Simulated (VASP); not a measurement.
# SnGe2 (I4/mmm) in VASP: single point with PBE

Aim: the single point of SnGe2 with PBE.

Everything below comes from runs of VASP 6.6.1. Logs are shortened: lines on timing, memory, paths and dates and some standing lists are left out, and cuts for length are marked.

## 1. The cell of the first run

Symmetry: I4/mmm, No. 139, tetragonal system. Conventional cell: a = 5.426 Å, b = 5.426 Å, c = 10.754 Å, α = 90.00°, β = 90.00°, γ = 90.00°. Within 3.8 Å of Sn (site symmetry 4mm) lie 8 Ge at 2.91 to 3.17 Å and 1 Sn at 3.27 Å. Ge (site symmetry mmm) has 2 Ge at 2.69 Å and 4 Sn at 3.17 Å within 3.5 Å. Ge (site symmetry -4m2) has 2 Ge at 2.69 Å and 4 Sn at 2.91 Å within 3.5 Å.

The cell was generated, and may not be a known phase.

## 2. Single point, PBE

INCAR reads:

```
ALGO     = Normal         # electronic algorithm
EDIFF    = 1E-6           # SCF threshold, eV
ENCUT    = 500            # plane-wave cutoff, eV
GGA      = PE             # functional
GGA_COMPAT= False        
ISIF     = 2              # what is computed and relaxed
ISMEAR   = 0              # smearing method
LASPH    = True           # aspherical terms in the spheres
LCHARG   = True           # write CHGCAR
LELF     = True           # ELF
LREAL    = False          # projectors in reciprocal space
LVHAR    = True         
LWAVE    = False          # write WAVECAR
NBANDS   = 51             # bands
NELM     = 120            # most SCF steps
PREC     = Accurate       # precision mode
SIGMA    = 0.2            # smearing width, eV
```

KPOINTS reads:

```
k-points
0
Gamma
  4 4 4
```

POSCAR reads:

```
SnGe2
1.0
   -2.7129024021      2.7129024021      5.3771531826
    2.7129024021     -2.7129024021      5.3771531826
    2.7129024021      2.7129024021     -5.3771531826
Sn Ge
2 4
Direct
    0.8477777502      0.8477777502      0.0000000000
    0.1522222498      0.1522222498      0.0000000000
    0.5000000000      0.0000000000      0.5000000000
    0.0000000000      0.5000000000      0.5000000000
    0.7500000000      0.2500000000      0.5000000000
    0.2500000000      0.7500000000      0.5000000000
```

Potentials or basis: VASP PAW PBE potentials, release 64 (Sn_d, Ge_d).

Launch:

```console
cat potpaw_PBE.64/Sn_d/POTCAR potpaw_PBE.64/Ge_d/POTCAR > POTCAR
mpirun -np 1 vasp_std > vasp.out
```

OUTCAR:

```text
EDIFF = 1E-6
   ENCUT = 500
   GGA = PE
   ISIF = 2
   ISMEAR = 0
   LASPH = True
   LREAL = False
   NELM = 120
   PREC = Accurate

 ion  position               nearest neighbor table
   1  0.848  0.848  0.000-   5 2.91   6 2.91   5 2.91   6 2.91   3 3.17   4 3.17   3 3.17   4 3.17
                             2 3.27
   2  0.152  0.152  0.000-   5 2.91   6 2.91   5 2.91   6 2.91   3 3.17   4 3.17   4 3.17   3 3.17
                             1 3.27
   3  0.500  0.000  0.500-   5 2.69   6 2.69   2 3.17   1 3.17   2 3.17   1 3.17
   4  0.000  0.500  0.500-   5 2.69   6 2.69   2 3.17   1 3.17   2 3.17   1 3.17
   5  0.750  0.250  0.500-   3 2.69   4 2.69   1 2.91   2 2.91   1 2.91   2 2.91
   6  0.250  0.750  0.500-   3 2.69   4 2.69   1 2.91   2 2.91   1 2.91   2 2.91

  LATTYP: Found a body centered tetragonal cell.
 ALAT       =     5.4258048042
 C/A-ratio  =     1.9820665787

  Lattice vectors:

 A1 = (  -2.7129024021,   2.7129024021,   5.3771531826)
 A2 = (   2.7129024021,  -2.7129024021,   5.3771531826)
 A3 = (   2.7129024021,   2.7129024021,  -5.3771531826)

Analysis of symmetry for initial positions (statically):
=====================================================================
 Subroutine PRICEL returns:
 Original cell was already a primitive cell.

 Routine SETGRP: Setting up the symmetry group for a
 body centered tetragonal supercell.

 Subroutine GETGRP returns: Found 16 space group operations
 (whereof 16 operations were pure point group operations)
 out of a pool of 16 trial point group operations.

The static configuration has the point symmetry D_4h.

Analysis of symmetry for dynamics (positions and initial velocities):
=====================================================================
 Subroutine PRICEL returns:
 Original cell was already a primitive cell.

 Routine SETGRP: Setting up the symmetry group for a
 body centered tetragonal supercell.

 Subroutine GETGRP returns: Found 16 space group operations
 (whereof 16 operations were pure point group operations)
 out of a pool of 16 trial point group operations.

The dynamic configuration has the point symmetry D_4h.

 Subroutine INISYM returns: Found 16 space group operations
 (whereof 16 operations are pure point group operations),
 and found     1 'primitive' translations

----------------------------------------------------------------------------------------

                                     Primitive cell

  volume of cell :     158.2999

  direct lattice vectors                    reciprocal lattice vectors
    -2.712902402  2.712902402  5.377153183     0.000000000  0.184304455  0.092986006
     2.712902402 -2.712902402  5.377153183     0.184304455  0.000000000  0.092986006
     2.712902402  2.712902402 -5.377153183     0.184304455  0.184304455  0.000000000

  length of vectors
     6.605562447  6.605562447  6.605562447     0.206432870  0.206432870  0.260645861

  position of ions in fractional coordinates (direct lattice)
     0.847777750  0.847777750  0.000000000
     0.152222250  0.152222250  0.000000000
     0.500000000  0.000000000  0.500000000
     0.000000000  0.500000000  0.500000000
     0.750000000  0.250000000  0.500000000
     0.250000000  0.750000000  0.500000000

  ion indices of the primitive-cell ions
   primitive index   ion index
                 1           1
                 2           2
                 3           3
                 4           4
                 5           5
                 6           6

----------------------------------------------------------------------------------------

 KPOINTS: k-points

Automatic generation of k-mesh.
 Grid dimensions read from file:
 generate k-points for:    4    4    4

 Generating k-lattice:

  Cartesian coordinates                     Fractional coordinates (reciprocal lattice)
     0.000000000  0.046076114  0.023246502     0.250000000 -0.000000000  0.000000000
     0.046076114  0.000000000  0.023246502    -0.000000000  0.250000000  0.000000000
     0.046076114  0.046076114  0.000000000     0.000000000  0.000000000  0.250000000

  Length of vectors
     0.051608217  0.051608217  0.065161465

  Shift w.r.t. Gamma in fractional coordinates (k-lattice)
     0.000000000  0.000000000  0.000000000

 Subroutine IBZKPT returns following result:
 ===========================================

 Found     13 irreducible k-points:

 Following reciprocal coordinates:
            Coordinates               Weight
  0.000000  0.000000  0.000000      1.000000
  0.250000  0.000000 -0.000000      8.000000
  0.500000  0.000000 -0.000000      4.000000
  0.250000  0.250000 -0.000000      8.000000
  0.500000  0.250000 -0.000000     16.000000
 -0.250000  0.250000  0.000000      4.000000
  0.500000  0.500000 -0.000000      2.000000
  0.250000  0.250000  0.250000      2.000000
 -0.250000  0.250000  0.250000      4.000000
  0.500000  0.500000  0.250000      4.000000
 -0.250000  0.500000  0.250000      8.000000
 -0.250000 -0.250000  0.250000      2.000000
  0.500000  0.500000  0.500000      1.000000
   k-points           NKPTS =     13   k-points in BZ     NKDIM =     13   number of bands    NBANDS=     51
   number of dos      NEDOS =    301   number of ions     NIONS =      6
   total plane-waves  NPLWV = 110592
   dimension x,y,z NGX =    48 NGY =   48 NGZ =   48
   dimension x,y,z NGXF=    96 NGYF=   96 NGZF=   96
   ions per type =               2   4
   NGX,Y,Z   is equivalent  to a cutoff of  12.08, 12.08, 12.08 a.u.
   NGXF,Y,Z  is equivalent  to a cutoff of  24.16, 24.16, 24.16 a.u.
 SYSTEM =  unknown system
   PREC   = accura    normal or accurate (medium, high low for compatibility)
   ISTART =      0    job   : 0-new  1-cont  2-samecut
   ICHARG =      2    charge: 1-file 2-atom 10-const
   ISPIN  =      1    spin polarized calculation?
   LNONCOLLINEAR =      F non collinear calculations
   LSORBIT =      F    spin-orbit coupling
   LASPH  =      T    aspherical Exc in radial PAW
   ENCUT  =  500.0 eV  36.75 Ry    6.06 a.u.  12.04 12.04 12.04*2*pi/ulx,y,z
   NELM   =    120;   NELMIN=  2; NELMDL= -5     # of ELM steps
   EDIFF  = 0.1E-05   stopping-criterion for ELM
   LREAL  =      F    real-space projection
   EDIFFG = 0.1E-04   stopping-criterion for IOM
   NSW    =      0    number of steps for IOM
   IBRION =     -1    ionic relax: 0-MD 1-quasi-New 2-CG
   NFREE  =      0    steps in history (QN), initial steepest desc. (CG)
   ISIF   =      2    stress and relaxation
   ISYM   =      2    0-nonsym 1-usesym 2-fastsym
   POTIM  = 0.5000    time-step for ionic-motion
   TEBEG  =    0.0;   TEEND  =   0.0 temperature during run
   PSTRESS=    0.0 pullay stress
   NELECT =      84.0000    total number of electrons
   NUPDOWN=      -1.0000    fix difference up-down
   EMIN   =  10.00;   EMAX   =-10.00  energy-range for DOS
   EFERMI =   0.00;   METHOD = LEGACY
   ISMEAR =     0;   SIGMA  =   0.20  broadening in eV -4-tet -1-fermi 0-gaus
   EFERMI_NEDOS =   21; number of points for ismear=-14 and -15
   IALGO  =     38    algorithm
   IMIX   =      4    mixing-type and parameters
     AMIX     =   0.40;   BMIX     =  1.00
     AMIX_MAG =   1.60;   BMIX_MAG =  1.00
  volume/ion in A,a.u.               =      26.38       178.04
  Fermi-wavevector in a.u.,A,eV,Ry     =   1.325382  2.504608 23.900497  1.756637
  Thomas-Fermi vector in A             =   2.454847
   LORBIT       =      0    0 simple, 1 ext, 2 COOP (PROOUT), +10 PAW based schemes
   GGA     = PE    functional components
   LHFCALC =     F    Hartree Fock is set to
   AEXX    =    0.0000 exact exchange contribution
   IVDW    =     0    specifies the selected vdW correction
   LEPSILON=     F    determine dielectric tensor
   LRPA    =     F    only Hartree local field effects (RPA)
 non-spin polarized calculation
 Gauss-broadening in eV      SIGMA  =   0.20
  energy-cutoff  :      500.00
  volume of cell :      158.30
 maximum number of plane-waves:      4032
   NGX = 25   NGY = 25   NGZ = 25

 number of electron      83.9999962 magnetization

 Free energy of the ion-electron system (eV)
  ---------------------------------------------------
  ext. energy  EPLUGINS =         0.00000000
  ---------------------------------------------------
  free energy    TOTEN  =       -23.28356410 eV

  energy without entropy =      -23.21670046  energy(sigma->0) =      -23.25013228

 E-fermi :   5.1178     XC(G=0):  -9.7346

 val. band max:        5.0886906471   @ k =   0.5000   0.5000   0.2500
 cond. band min:       5.2257452323   @ k =  -0.2500  -0.2500   0.2500
 fundamental gap:      0.1370545852
 Fermi energy:         5.1177866409

 k-point     1 :       0.0000    0.0000    0.0000
  band No.  band energies     occupation
      1     -19.6389      2.00000
      2     -19.6189      2.00000
      3     -19.6187      2.00000
      4     -19.6146      2.00000
      5     -19.6072      2.00000
      6     -19.5912      2.00000
[... 43 lines left out ...]
     50       9.2591      0.00000
     51      10.5977      0.00000

 k-point     2 :       0.2500    0.0000   -0.0000
  band No.  band energies     occupation
      1     -19.6319      2.00000
      2     -19.6182      2.00000
      3     -19.6170      2.00000
      4     -19.6152      2.00000
      5     -19.6089      2.00000
      6     -19.5927      2.00000
[... 43 lines left out ...]
     50      10.3946      0.00000
     51      10.6380      0.00000

 k-point     3 :       0.5000    0.0000   -0.0000
  band No.  band energies     occupation
      1     -19.6167      2.00000
      2     -19.6167      2.00000
      3     -19.6138      2.00000
      4     -19.6137      2.00000
      5     -19.6130      2.00000
      6     -19.6129      2.00000
[... 43 lines left out ...]
     50      10.3634      0.00000
     51      10.6907      0.00000
[... 433 lines left out ...]
 k-point    12 :      -0.2500   -0.2500    0.2500
  band No.  band energies     occupation
      1     -19.6191      2.00000
      2     -19.6186      2.00000
      3     -19.6155      2.00000
      4     -19.6145      2.00000
      5     -19.6120      2.00000
      6     -19.6072      2.00000
[... 43 lines left out ...]
     50       9.8172      0.00000
     51       9.8172      0.00000

 k-point    13 :       0.5000    0.5000    0.5000
  band No.  band energies     occupation
      1     -19.6354      2.00000
      2     -19.6190      2.00000
      3     -19.6185      2.00000
      4     -19.6144      2.00000
      5     -19.6073      2.00000
      6     -19.5934      2.00000
[... 43 lines left out ...]
     50       8.2914      0.00000
     51       9.8164      0.00000

------------------------ aborting loop because EDIFF is reached ----------------------------------------

  FORCE on cell =-STRESS in cart. coord.  units (eV):
  Direction    XX          YY          ZZ          XY          YZ          ZX
  --------------------------------------------------------------------------------------
  -------------------------------------------------------------------------------------
  Total        0.4066485      0.4066485      0.0716632      0.0000000      0.0000000      0.0000000
  in kB        4.1157500      4.1157500      0.7253135      0.0000000      0.0000000      0.0000000
  external PRESSURE =       2.9856045 kB  Pullay stress =       0.0000000 kB

 VOLUME and BASIS-vectors are now :
 -----------------------------------------------------------------------------
  energy-cutoff  :      500.00
  volume of cell :      158.30
      direct lattice vectors                 reciprocal lattice vectors
    -2.712902402  2.712902402  5.377153183     0.000000000  0.184304455  0.092986006
     2.712902402 -2.712902402  5.377153183     0.184304455  0.000000000  0.092986006
     2.712902402  2.712902402 -5.377153183     0.184304455  0.184304455  0.000000000

 POSITION                                       TOTAL-FORCE (eV/Angst)
 -----------------------------------------------------------------------------------
      0.00000      0.00000      9.11726        -0.000000     -0.000000      0.042051
      0.00000      0.00000      1.63704         0.000000      0.000000     -0.042051
      0.00000      2.71290      0.00000         0.000000      0.000000     -0.000000
      2.71290      0.00000      0.00000         0.000000      0.000000     -0.000000
     -0.00000      2.71290      2.68858         0.000000      0.000000     -0.000000
      2.71290     -0.00000      2.68858         0.000000      0.000000     -0.000000
 -----------------------------------------------------------------------------------
    total drift:                               -0.000000     -0.000000      0.000000

  FREE ENERGIE OF THE ION-ELECTRON SYSTEM (eV)
  ---------------------------------------------------
  free  energy   TOTEN  =       -23.2835640995 eV

  energy  without entropy=      -23.2167004558  energy(sigma->0) =      -23.25013228
```

Run time: 3.5 min. Hardware: 1 thread of Intel Xeon 8481C, shared host; peak memory 0.35 GiB.

What came out:

```yaml
Free_energy: -23.2836 eV
Pressure: 0.3 GPa
Largest_force: 0.042 eV/Å
Band_gap_on_the_k_mesh: zero (bands 42 and 43 overlap by 1.53 eV)
```

Forces in eV/Å, atoms in the order of the input:
```
Sn   0.000  0.000  0.042
Sn   0.000  0.000 -0.042
Ge   0.000  0.000  0.000
Ge   0.000  0.000  0.000
Ge   0.000  0.000  0.000
Ge   0.000  0.000  0.000
```

Stress tensor (GPa, compression positive):
```
0.41 0.00 0.00
0.00 0.41 0.00
0.00 0.00 0.07
```

Levels at points of the mesh, in eV from the Fermi level:
| k point | band 38 | band 39 | band 40 | band 41 | band 42 | band 43 | band 44 | band 45 | band 46 | band 47 |
| --- | --- | --- | --- | --- | --- | --- | --- | --- | --- | --- |
| (0.00, 0.00, 0.00) | -3.48 | -2.97 | -2.97 | -2.56 | -0.24 | -0.24 | 1.20 | 2.80 | 2.86 | 3.19 |
| (0.50, 0.00, 0.00) | -2.55 | -2.21 | -1.87 | -1.02 | -0.40 | 0.20 | 0.44 | 1.55 | 2.17 | 2.49 |
| (0.50, 0.50, 0.00) | -3.64 | -1.33 | -0.10 | 0.60 | 1.17 | 1.66 | 2.13 | 2.13 | 2.14 | 2.80 |
| (0.50, 0.50, 0.50) | -2.72 | -2.69 | -0.79 | -0.79 | -0.29 | 0.36 | 0.36 | 0.43 | 1.30 | 1.30 |

Caveat: spin-orbit coupling is left out, which moves the levels of the heavy elements.

The gap in the log of VASP goes by the Fermi energy; the results here count the filled bands.